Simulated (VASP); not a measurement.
# Cd (Im-3m) in VASP: single point with PBEsol

Aim: the single point of Cd with PBEsol.

Program: VASP 6.6.1. These are calculated values, not measurements. Logs are shortened: lines on timing, memory, paths and dates and some standing lists are left out, and cuts for length are marked.

### Step 1. The cell of the first run

It takes space group Im-3m (No. 229, cubic). Conventional cell: a = 3.569 Å, b = 3.569 Å, c = 3.569 Å, α = 90.00°, β = 90.00°, γ = 90.00°. Within 4.1 Å of Cd (site symmetry m-3m) lie 14 Cd at 3.09 to 3.57 Å.

This isn't the form of Cd at room conditions, which is hcp.

### Step 2. Single point, PBEsol

Contents of POSCAR:

```
Cd
1.0
   -1.7843220000      1.7843220000      1.7843220000
    1.7843220000     -1.7843220000      1.7843220000
    1.7843220000      1.7843220000     -1.7843220000
Cd
1
Direct
    0.0000000000      0.0000000000      0.0000000000
```

Contents of INCAR.step1:

```
SYSTEM = Cd
ALGO = Normal
EDIFF = 1E-7
ENCUT = 520
GGA = PS
ISIF = 2
ISMEAR = -1
LASPH = .True.
LCHARG = .True.
LREAL = .False.
LWAVE = .False.
NBANDS = 12
NELM = 100
PREC = Accurate
SIGMA = 0.05
```

Contents of KPOINTS.step1:

```
k-points
0
Gamma
  6 6 6
  0 0 0
```

Contents of INCAR.step2:

```
SYSTEM = Cd
ALGO = Normal
EDIFF = 1E-7
ENCUT = 520
GGA = PS
ICHARG = 11
ISIF = 2
ISMEAR = -5
LASPH = .True.
LCHARG = .False.
LORBIT = 11
LREAL = .False.
LWAVE = .False.
NBANDS = 12
NEDOS = 1001
NELM = 100
PREC = Accurate
SIGMA = 0.05
```

Contents of KPOINTS.step2:

```
k-points
0
Gamma
  9 9 9
  0 0 0
```

Potentials or basis: VASP PAW PBE potentials, release 64 (Cd).

On the command line:

```console
cat potpaw_PBE.64/Cd/POTCAR > POTCAR
cp INCAR.step1 INCAR
cp KPOINTS.step1 KPOINTS
mpirun -np 1 vasp_std > vasp.out
cp INCAR.step2 INCAR
cp KPOINTS.step2 KPOINTS
mpirun -np 1 vasp_std > vasp.out
```

OUTCAR:

```text
SYSTEM = Cd
   EDIFF = 1E-7
   ENCUT = 520
   GGA = PS
   ICHARG = 11
   ISIF = 2
   ISMEAR = -5
   LASPH = .True.
   LORBIT = 11
   LREAL = .False.
   NELM = 100
   PREC = Accurate

 ion  position               nearest neighbor table
   1  0.000  0.000  0.000-

  LATTYP: Found a body centered cubic cell.
 ALAT       =     3.5686440000

  Lattice vectors:

 A1 = (  -1.7843220000,   1.7843220000,   1.7843220000)
 A2 = (   1.7843220000,  -1.7843220000,   1.7843220000)
 A3 = (   1.7843220000,   1.7843220000,  -1.7843220000)

Analysis of symmetry for initial positions (statically):
=====================================================================
 Subroutine PRICEL returns:
 Original cell was already a primitive cell.

 Routine SETGRP: Setting up the symmetry group for a
 body centered cubic supercell.

 Subroutine GETGRP returns: Found 48 space group operations
 (whereof 48 operations were pure point group operations)
 out of a pool of 48 trial point group operations.

The static configuration has the point symmetry O_h .

Analysis of symmetry for dynamics (positions and initial velocities):
=====================================================================
 Subroutine PRICEL returns:
 Original cell was already a primitive cell.

 Routine SETGRP: Setting up the symmetry group for a
 body centered cubic supercell.

 Subroutine GETGRP returns: Found 48 space group operations
 (whereof 48 operations were pure point group operations)
 out of a pool of 48 trial point group operations.

The dynamic configuration has the point symmetry O_h .

 Subroutine INISYM returns: Found 48 space group operations
 (whereof 48 operations are pure point group operations),
 and found     1 'primitive' translations

----------------------------------------------------------------------------------------

                                     Primitive cell

  volume of cell :      22.7237

  direct lattice vectors                    reciprocal lattice vectors
    -1.784322000  1.784322000  1.784322000     0.000000000  0.280218481  0.280218481
     1.784322000 -1.784322000  1.784322000     0.280218481  0.000000000  0.280218481
     1.784322000  1.784322000 -1.784322000     0.280218481  0.280218481  0.000000000

  length of vectors
     3.090536361  3.090536361  3.090536361     0.396288776  0.396288776  0.396288776

  position of ions in fractional coordinates (direct lattice)
     0.000000000  0.000000000  0.000000000

  ion indices of the primitive-cell ions
   primitive index   ion index
                 1           1

----------------------------------------------------------------------------------------

 KPOINTS: k-points

Automatic generation of k-mesh.
 Grid dimensions read from file:
 generate k-points for:    9    9    9

 Generating k-lattice:

  Cartesian coordinates                     Fractional coordinates (reciprocal lattice)
     0.000000000  0.031135387  0.031135387     0.111111111  0.000000000  0.000000000
     0.031135387  0.000000000  0.031135387     0.000000000  0.111111111  0.000000000
     0.031135387  0.031135387  0.000000000     0.000000000  0.000000000  0.111111111

  Length of vectors
     0.044032086  0.044032086  0.044032086

  Shift w.r.t. Gamma in fractional coordinates (k-lattice)
     0.000000000  0.000000000  0.000000000

 TETIRR: Found    774 inequivalent tetrahedra from     4374

 Subroutine IBZKPT returns following result:
 ===========================================

 Found     35 irreducible k-points:

 Following reciprocal coordinates:
            Coordinates               Weight
  0.000000  0.000000  0.000000      1.000000
  0.111111  0.000000  0.000000     12.000000
  0.222222  0.000000  0.000000     12.000000
  0.333333  0.000000  0.000000     12.000000
  0.444444  0.000000  0.000000     12.000000
  0.111111  0.111111  0.000000     24.000000
[... 16 lines left out ...]
 -0.333333  0.444444  0.111111     48.000000
 -0.444444 -0.444444  0.111111     24.000000
 [... further k-points ...]
   k-points           NKPTS =     35   k-points in BZ     NKDIM =     35   number of bands    NBANDS=     12
   number of dos      NEDOS =   1001   number of ions     NIONS =      1
   total plane-waves  NPLWV =  13824
   dimension x,y,z NGX =    24 NGY =   24 NGZ =   24
   dimension x,y,z NGXF=    48 NGYF=   48 NGZF=   48
   ions per type =               1
   NGX,Y,Z   is equivalent  to a cutoff of  12.91, 12.91, 12.91 a.u.
   NGXF,Y,Z  is equivalent  to a cutoff of  25.82, 25.82, 25.82 a.u.
 SYSTEM =  Cd
   PREC   = accura    normal or accurate (medium, high low for compatibility)
   ISTART =      0    job   : 0-new  1-cont  2-samecut
   ICHARG =     11    charge: 1-file 2-atom 10-const
   ISPIN  =      1    spin polarized calculation?
   LNONCOLLINEAR =      F non collinear calculations
   LSORBIT =      F    spin-orbit coupling
   LASPH  =      T    aspherical Exc in radial PAW
   ENCUT  =  520.0 eV  38.22 Ry    6.18 a.u.   5.75  5.75  5.75*2*pi/ulx,y,z
   NELM   =    100;   NELMIN=  2; NELMDL=  0     # of ELM steps
   EDIFF  = 0.1E-06   stopping-criterion for ELM
   LREAL  =      F    real-space projection
   EDIFFG = 0.1E-05   stopping-criterion for IOM
   NSW    =      0    number of steps for IOM
   IBRION =     -1    ionic relax: 0-MD 1-quasi-New 2-CG
   NFREE  =      0    steps in history (QN), initial steepest desc. (CG)
   ISIF   =      2    stress and relaxation
   ISYM   =      2    0-nonsym 1-usesym 2-fastsym
   POTIM  = 0.5000    time-step for ionic-motion
   TEBEG  =    0.0;   TEEND  =   0.0 temperature during run
   PSTRESS=    0.0 pullay stress
   NELECT =      12.0000    total number of electrons
   NUPDOWN=      -1.0000    fix difference up-down
   EMIN   =  10.00;   EMAX   =-10.00  energy-range for DOS
   EFERMI =   0.00;   METHOD = LEGACY
   ISMEAR =    -5;   SIGMA  =   0.05  broadening in eV -4-tet -1-fermi 0-gaus
   EFERMI_NEDOS =   21; number of points for ismear=-14 and -15
   IALGO  =     38    algorithm
   IMIX   =      4    mixing-type and parameters
     AMIX     =   0.40;   BMIX     =  1.00
     AMIX_MAG =   1.60;   BMIX_MAG =  1.00
  volume/ion in A,a.u.               =      22.72       153.35
  Fermi-wavevector in a.u.,A,eV,Ry     =   1.323250  2.500581 23.823686  1.750992
  Thomas-Fermi vector in A             =   2.452872
   LORBIT       =     11    0 simple, 1 ext, 2 COOP (PROOUT), +10 PAW based schemes
   GGA     = PS    functional components
   LHFCALC =     F    Hartree Fock is set to
   AEXX    =    0.0000 exact exchange contribution
   IVDW    =     0    specifies the selected vdW correction
   LEPSILON=     F    determine dielectric tensor
   LRPA    =     F    only Hartree local field effects (RPA)
 non-spin polarized calculation
 Fermi weights with tetrahedron method with Bloechl corrections
  energy-cutoff  :      520.00
  volume of cell :       22.72
 maximum number of plane-waves:       627

 number of electron      12.0000006 magnetization

 Free energy of the ion-electron system (eV)
  ---------------------------------------------------
  ext. energy  EPLUGINS =         0.00000000
  ---------------------------------------------------
  free energy    TOTEN  =        -1.10093971 eV

  energy without entropy =       -1.10093971  energy(sigma->0) =       -1.10093971

 E-fermi :   2.5929     XC(G=0): -10.9476

 val. band max:        2.9665009003   @ k =  -0.4444  -0.4444   0.2222
 cond. band min:       2.0199532524   @ k =  -0.4444  -0.4444   0.1111
 fundamental gap:     -0.9465476480
 Fermi energy:         2.5929465651

 k-point     1 :       0.0000    0.0000    0.0000
  band No.  band energies     occupation
      1      -6.6485      2.00000
      2      -6.6485      2.00000
      3      -6.6485      2.00000
      4      -6.1457      2.00000
      5      -6.0437      2.00000
      6      -6.0437      2.00000
      7      17.7645      0.00000
      8      17.7645      0.00000
      9      17.7645      0.00000
     10      18.2506      0.00000
     11      18.2506      0.00000
     12      18.2506      0.00000

 k-point     2 :       0.1111    0.0000    0.0000
  band No.  band energies     occupation
      1      -6.6851      2.00000
      2      -6.6478      2.00000
      3      -6.5403      2.00000
      4      -6.0874      2.00000
      5      -6.0422      2.00000
      6      -5.7992      2.00000
      7      14.6472      0.00000
      8      16.4841      0.00000
      9      16.6640      0.00000
     10      17.3261      0.00000
     11      17.5299      0.00000
     12      18.3392      0.00000

 k-point     3 :       0.2222    0.0000    0.0000
  band No.  band energies     occupation
      1      -6.7767      2.00000
      2      -6.7303      2.00000
      3      -6.2548      2.00000
      4      -6.1336      2.00000
      5      -6.0367      2.00000
      6      -4.7368      2.00000
      7      10.2475      0.00000
      8      14.4316      0.00000
      9      14.5460      0.00000
     10      16.6285      0.00000
     11      16.8939      0.00000
     12      19.4989      0.00000
[... 286 lines left out ...]
 k-point    23 :      -0.3333    0.4444    0.1111
  band No.  band energies     occupation
      1      -6.7998      2.00000
      2      -6.6798      2.00000
      3      -6.3374      2.00000
      4      -6.1650      2.00000
      5      -5.8204      2.00000
      6      -0.8673      2.00817
      7       5.1063     -0.06091
      8       7.9516      0.00000
      9      13.0970      0.00000
     10      15.8167      0.00000
     11      17.7782      0.00000
     12      21.5599      0.00000

 k-point    24 :      -0.4444   -0.4444    0.1111
  band No.  band energies     occupation
      1      -6.8582      2.00000
      2      -6.6986      2.00000
      3      -6.3634      2.00000
      4      -6.1236      2.00000
      5      -5.7175      2.00000
      6       1.6635      2.00409
      7       2.0200      0.70884
      8       7.5618      0.00000
      9      12.7714      0.00000
     10      16.5902      0.00000
     11      18.3540      0.00000
     12      19.5565      0.00000

 [... further k-points ...]

------------------------ aborting loop because EDIFF is reached ----------------------------------------

  FORCE on cell =-STRESS in cart. coord.  units (eV):
  Direction    XX          YY          ZZ          XY          YZ          ZX
  --------------------------------------------------------------------------------------
  -------------------------------------------------------------------------------------
  Total       -0.3762159     -0.3762159     -0.3762159     -0.0000000     -0.0000000     -0.0000000
  in kB      -26.5257706    -26.5257706    -26.5257706     -0.0000000     -0.0000000     -0.0000000
  external PRESSURE =     -26.5257706 kB  Pullay stress =       0.0000000 kB

 VOLUME and BASIS-vectors are now :
 -----------------------------------------------------------------------------
  energy-cutoff  :      520.00
  volume of cell :       22.72
      direct lattice vectors                 reciprocal lattice vectors
    -1.784322000  1.784322000  1.784322000     0.000000000  0.280218481  0.280218481
     1.784322000 -1.784322000  1.784322000     0.280218481  0.000000000  0.280218481
     1.784322000  1.784322000 -1.784322000     0.280218481  0.280218481  0.000000000

 POSITION                                       TOTAL-FORCE (eV/Angst)
 -----------------------------------------------------------------------------------
      0.00000      0.00000      0.00000         0.000000      0.000000      0.000000
 -----------------------------------------------------------------------------------
    total drift:                                0.000000     -0.000000     -0.000000

  FREE ENERGIE OF THE ION-ELECTRON SYSTEM (eV)
  ---------------------------------------------------
  free  energy   TOTEN  =        -1.1009397129 eV

  energy  without entropy=       -1.1009397129  energy(sigma->0) =       -1.10093971

 total charge

# of ion       s       p       d       tot
------------------------------------------
    1        0.563   0.247   9.485  10.295
```

Wall time 6.1 s (1 thread of Intel Xeon Platinum 8488C (Sapphire Rapids), shared host); peak memory 0.13 GiB.

What came out:

```yaml
Valence_electrons_inside_the_program's_atomic_spheres: Cd 10.29
```

Caveat: the k points lie up to 0.41 Å⁻¹ apart; the PAW data sets were made with another functional, which shifts forces and pressure a little.
